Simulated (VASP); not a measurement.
# ZnCd2Te2S (P4/mmm) in VASP: a series of runs, part 2 of 2

VASP 6.6.1.

### 3 Relaxation of cell and atoms, PBE

This run uses another cell than the first one, of 25.11 Å³/atom.

Contents of INCAR:

```
PREC = Accurate ; ENCUT = 600
EDIFF = 1E-6 ; ISMEAR = 0
SIGMA = 0.1 ; LREAL = False
LASPH = True ; NELM = 60
ALGO = Fast ; ISIF = 3
LWAVE = False ; LCHARG = False
GGA = PE ; IBRION = 2
NSW = 90 ; EDIFFG = -0.04
```

Contents of KPOINTS:

```
Automatic mesh
0
Gamma
  4 4 4
```

Contents of POSCAR:

```
ZnCd2Te2S
1.0
    5.8772118400      0.0000000000      0.0000000000
    0.0000000000      5.8772118400      0.0000000000
    0.0000000000      0.0000000000      4.3618825200
Zn Cd Te S
1 2 2 1
Direct
    0.5000000000      0.5000000000      0.0000000000
    0.5000000000      0.0000000000      0.5000000000
    0.0000000000      0.5000000000      0.5000000000
    0.5000000000      0.0000000000      0.0000000000
    0.0000000000      0.5000000000      0.0000000000
    0.0000000000      0.0000000000      0.5000000000
```

Potentials or basis: VASP PAW PBE potentials, release 64 (Zn, Cd, Te, S).

Run with:

```
> cat potpaw_PBE.64/Zn/POTCAR potpaw_PBE.64/Cd/POTCAR potpaw_PBE.64/Te/POTCAR potpaw_PBE.64/S/POTCAR > POTCAR
> mpirun -np 1 vasp_std > vasp.out
```

OUTCAR:

```text
PREC = Accurate
   ENCUT = 600
   EDIFF = 1E-6
   ISMEAR = 0
   LREAL = False
   LASPH = True
   NELM = 60
   ISIF = 3
   GGA = PE
   IBRION = 2
   NSW = 90
   EDIFFG = -0.04

 ion  position               nearest neighbor table
   1  0.500  0.500  0.000-   4 2.94   5 2.94   4 2.94   5 2.94
   2  0.500  0.000  0.500-   4 2.18   4 2.18   6 2.94   6 2.94
   3  0.000  0.500  0.500-   5 2.18   5 2.18   6 2.94   6 2.94
   4  0.500  0.000  0.000-   2 2.18   2 2.18   1 2.94   1 2.94
   5  0.000  0.500  0.000-   3 2.18   3 2.18   1 2.94   1 2.94
   6  0.000  0.000  0.500-   2 2.94   3 2.94   3 2.94   2 2.94

  LATTYP: Found a simple tetragonal cell.
 ALAT       =     5.8772118400
 C/A-ratio  =     0.7421686743

  Lattice vectors:

 A1 = (   5.8772118400,   0.0000000000,   0.0000000000)
 A2 = (   0.0000000000,   5.8772118400,   0.0000000000)
 A3 = (   0.0000000000,   0.0000000000,   4.3618825200)

Analysis of symmetry for initial positions (statically):
=====================================================================
 Subroutine PRICEL returns:
 Original cell was already a primitive cell.

 Routine SETGRP: Setting up the symmetry group for a
 simple tetragonal supercell.

 Subroutine GETGRP returns: Found 16 space group operations
 (whereof 16 operations were pure point group operations)
 out of a pool of 16 trial point group operations.

The static configuration has the point symmetry D_4h.

Analysis of symmetry for dynamics (positions and initial velocities):
=====================================================================
 Subroutine PRICEL returns:
 Original cell was already a primitive cell.

 Routine SETGRP: Setting up the symmetry group for a
 simple tetragonal supercell.

 Subroutine GETGRP returns: Found 16 space group operations
 (whereof 16 operations were pure point group operations)
 out of a pool of 16 trial point group operations.

The dynamic configuration has the point symmetry D_4h.

 Subroutine INISYM returns: Found 16 space group operations
[... 122 lines left out ...]
   LORBIT       =      0    0 simple, 1 ext, 2 COOP (PROOUT), +10 PAW based schemes
   GGA     = PE    functional components
   LHFCALC =     F    Hartree Fock is set to
   AEXX    =    0.0000 exact exchange contribution
   IVDW    =     0    specifies the selected vdW correction
   LEPSILON=     F    determine dielectric tensor
   LRPA    =     F    only Hartree local field effects (RPA)
 conjugate gradient relaxation of ions
 non-spin polarized calculation
 RMM-DIIS sequential band-by-band and
 Gauss-broadening in eV      SIGMA  =   0.10
  energy-cutoff  :      600.00
  volume of cell :      150.67
 maximum number of plane-waves:      5056
 NGX is ok and might be reduce to    48

--------------------------------------- Ionic step        1  -------------------------------------------

 number of electron      53.9999990 magnetization

 Free energy of the ion-electron system (eV)
  ---------------------------------------------------
  ext. energy  EPLUGINS =         0.00000000
  ---------------------------------------------------
  free energy    TOTEN  =        -3.00902109 eV

  energy without entropy =       -2.97574020  energy(sigma->0) =       -2.99238064

------------------------ aborting loop because EDIFF is reached ----------------------------------------

  FORCE on cell =-STRESS in cart. coord.  units (eV):
  Direction    XX          YY          ZZ          XY          YZ          ZX
  --------------------------------------------------------------------------------------
  -------------------------------------------------------------------------------------
  Total        0.9105068      0.9105068     89.4410521      0.0000000     -0.0000000      0.0000000
  in kB        9.6822681      9.6822681    951.1101748      0.0000000     -0.0000000      0.0000000
  external PRESSURE =     323.4915703 kB  Pullay stress =       0.0000000 kB
[... 101 lines left out ...]
  FREE ENERGIE OF THE ION-ELECTRON SYSTEM (eV)
  ---------------------------------------------------
  free  energy   TOTEN  =       -11.8552469811 eV

  energy  without entropy=      -11.8305982147  energy(sigma->0) =      -11.84292260

[... ionic steps 4 to 7 ...]

--------------------------------------- Ionic step        8  -------------------------------------------

 number of electron      53.9999997 magnetization

------------------------ aborting loop because EDIFF is reached ----------------------------------------
[... 75 lines left out ...]
--------------------------------------- Ionic step       10  -------------------------------------------

 number of electron      54.0000026 magnetization

 Free energy of the ion-electron system (eV)
  ---------------------------------------------------
  ext. energy  EPLUGINS =         0.00000000
  ---------------------------------------------------
  free energy    TOTEN  =       -12.58311748 eV

  energy without entropy =      -12.55875251  energy(sigma->0) =      -12.57093499

 E-fermi :   3.0636     XC(G=0):  -9.0548

 val. band max:        3.0579721285   @ k =   0.2500   0.0000   0.2500
 cond. band min:       3.0785692643   @ k =   0.2500   0.2500   0.0000
 fundamental gap:      0.0205971358
 Fermi energy:         3.0636473101

 k-point     1 :       0.0000    0.0000    0.0000
  band No.  band energies     occupation
      1      -9.6600      2.00000
      2      -8.8482      2.00000
      3      -7.7033      2.00000
      4      -5.7980      2.00000
      5      -5.7069      2.00000
      6      -5.6600      2.00000
[... 652 lines left out ...]
  FREE ENERGIE OF THE ION-ELECTRON SYSTEM (eV)
  ---------------------------------------------------
  free  energy   TOTEN  =       -12.5831174758 eV

  energy  without entropy=      -12.5587525113  energy(sigma->0) =      -12.57093499

 reached required accuracy - stopping structural energy minimisation
```

OSZICAR:

```text
N       E                     dE             d eps       ncg     rms          rms(c)
DAV:   1     0.452422634185E+03    0.45242E+03   -0.27347E+04  1152   0.186E+03
[... 126 lines left out ...]
RMM:   3    -0.125851736219E+02    0.82775E-02   -0.13602E-02  1157   0.713E-01    0.347E-01
RMM:   4    -0.125832416999E+02    0.19319E-02   -0.44775E-03  1158   0.366E-01    0.167E-01
RMM:   5    -0.125830983796E+02    0.14332E-03   -0.10000E-03  1156   0.234E-01    0.675E-02
RMM:   6    -0.125831152372E+02   -0.16858E-04   -0.24084E-04  1194   0.990E-02    0.320E-02
RMM:   7    -0.125831168647E+02   -0.16275E-05   -0.51795E-05  1168   0.531E-02    0.127E-02
RMM:   8    -0.125831173616E+02   -0.49695E-06   -0.14235E-05  1014   0.213E-02    0.764E-03
RMM:   9    -0.125831174758E+02   -0.11421E-06   -0.25698E-06   729   0.104E-02
  10 F= -.12583117E+02 E0= -.12570935E+02  d E =-.312420E-01
```

It took 15 min on 1 thread of Oxide Virtual Turin-like, shared host; peak memory 0.34 GiB.

What came out:

```
Free energy                           : -12.5831 eV
Relaxed volume                        : 29.19 Å³/atom
Relaxed cell                          : a = 5.357 Å, b = 5.357 Å, c = 6.103 Å, α = 90.00°, β = 90.00°, γ = 90.00°
Space group after relaxing (to 0.1 Å) : P4/mmm (No. 123)
Energy gained by relaxing             : 1595.7 meV/atom
Ionic steps                           : 10
Pressure after relaxing               : 0.0 GPa
Band gap on the k mesh                : zero (bands 27 and 28 overlap by 1.28 eV)
```

The path:
```
step  energy change (eV)  largest force (eV/Å)  pressure (GPa)  volume (Å³)
   1              0.0000                0.0000           32.35       150.67
   2             -7.2335                0.0000           -6.68       262.82
   3             -8.8462                0.0000           -3.35       202.08
   4             -9.3522                0.0000           -2.06       185.42
   5             -9.5370                0.0000            0.20       173.11
   6             -9.5428                0.0000            0.81       170.31
   7             -9.5429                0.0000            0.69       170.92
   8             -9.5674                0.0000            0.29       173.03
   9             -9.5718                0.0000           -0.07       176.22
  10             -9.5741                0.0000            0.01       175.13
```

Final structure:
```
Zn Cd Te S
1.0
     5.35674    0.00000    0.00000
     0.00000    5.35674    0.00000
     0.00000    0.00000    6.10329
Zn Cd Te S
1 2 2 1
Cartesian
  2.6784 2.6784 0.0000
  2.6784 0.0000 3.0516
  0.0000 2.6784 3.0516
  2.6784 0.0000 0.0000
  0.0000 2.6784 0.0000
  0.0000 0.0000 3.0516
```

Caveat: the k points lie up to 0.29 Å⁻¹ apart in the final cell, too coarse for converged energies and pressures of a metal; the volume moved by over 15 % at a fixed basis, so the end points are rough; spin-orbit coupling is left out, which moves the levels of the heavy elements.

### 4 Single point, PBE

This run uses another cell than the first one, of 29.20 Å³/atom.

Contents of INCAR:

```
SYSTEM = ZnCd2Te2S
PREC = Accurate ; ENCUT = 520
EDIFF = 1E-6 ; ISMEAR = 0
SIGMA = 0.1 ; LREAL = .False.
LASPH = .True. ; NELM = 60
ALGO = Fast ; ISIF = 2
LWAVE = .False. ; LCHARG = .True.
GGA = PE ; LELF = .True.
LVHAR = .True. ; NBANDS = 36
```

Contents of KPOINTS:

```
Automatic mesh
0
Gamma
  8 8 6
  0 0 0
```

POSCAR, as its differences from that of step 3:

```diff
@@ -2,5 +2,5 @@
 1.0
-    5.8772118400      0.0000000000      0.0000000000
-    0.0000000000      5.8772118400      0.0000000000
-    0.0000000000      0.0000000000      4.3618825200
+    5.3610074722      0.0000000000      0.0000000000
+    0.0000000000      5.3610074722      0.0000000000
+    0.0000000000      0.0000000000      6.0950917925
 Zn Cd Te S
```

Run with:

```
> cat potpaw_PBE.64/Zn/POTCAR potpaw_PBE.64/Cd/POTCAR potpaw_PBE.64/Te/POTCAR potpaw_PBE.64/S/POTCAR > POTCAR
> mpirun -np 1 vasp_std > vasp.out
```

It took 6.8 min on 1 thread of Oxide Virtual Turin-like, shared host; peak memory 0.49 GiB.

Results (log left out):

* Free energy: -12.6120 eV
* Pressure: 0.0 GPa
* Band gap on the k mesh: zero (bands 27 and 28 overlap by 1.40 eV)

Levels at points of the mesh, in eV from the Fermi level:
| k point | band 23 | band 24 | band 25 | band 26 | band 27 | band 28 | band 29 | band 30 | band 31 | band 32 |
| --- | --- | --- | --- | --- | --- | --- | --- | --- | --- | --- |
| (0.00, 0.00, 0.00) | -2.95 | -2.07 | -1.96 | -1.18 | -0.81 | -0.37 | -0.11 | -0.11 | 4.28 | 4.28 |
| (0.50, 0.00, 0.00) | -3.07 | -2.96 | -1.50 | -1.08 | -0.98 | -0.79 | 1.66 | 2.96 | 3.29 | 3.36 |
| (0.50, 0.50, 0.00) | -2.61 | -2.61 | -1.45 | 0.40 | 0.42 | 0.85 | 1.48 | 2.46 | 2.46 | 4.36 |
| (0.00, 0.00, 0.50) | -3.32 | -2.89 | -1.90 | -1.13 | -0.16 | -0.16 | 1.09 | 2.87 | 3.29 | 3.29 |
| (0.50, 0.00, 0.50) | -3.05 | -2.17 | -1.25 | -0.73 | -0.57 | 1.29 | 2.07 | 2.44 | 3.20 | 3.44 |
| (0.50, 0.50, 0.50) | -1.08 | -0.63 | -0.45 | -0.45 | 0.52 | 0.99 | 3.67 | 3.67 | 3.68 | 3.94 |

Caveat: spin-orbit coupling is left out, which moves the levels of the heavy elements.

### 5 Overview

| task | cell | k mesh | cutoff (eV) | gap on the mesh (eV) | pressure (GPa) |
| --- | --- | --- | --- | --- | --- |
| single point | a = 5.363, b = 5.363, c = 6.078 Å, 6 atoms | 4 × 4 × 4 | 520 | none | 0.1 |
| relaxation of cell and atoms | relaxed from a = 5.877, b = 5.877, c = 4.362 Å, 6 atoms | 4 × 4 × 4 | 600 | none | 0.0 |
| single point | a = 5.361, b = 5.361, c = 6.095 Å, 6 atoms | 8 × 8 × 6 | 520 | none | 0.0 |

Alike in all rows: level PBE; potentials or basis VASP PAW PBE potentials, release 64 (Zn, Cd, Te, S); no spin polarisation; smearing gaussian 0.1 eV.

Caveats: some runs use coarse meshes; spin-orbit coupling is left out, which moves the levels of the heavy elements; the volume moved by over 15 % at a fixed basis, so the end points are rough (at least some runs).

Total energies depend on the potentials used, so only differences within one code and one set of settings carry meaning.

The gap in the log of VASP goes by the Fermi energy; the results here count the filled bands.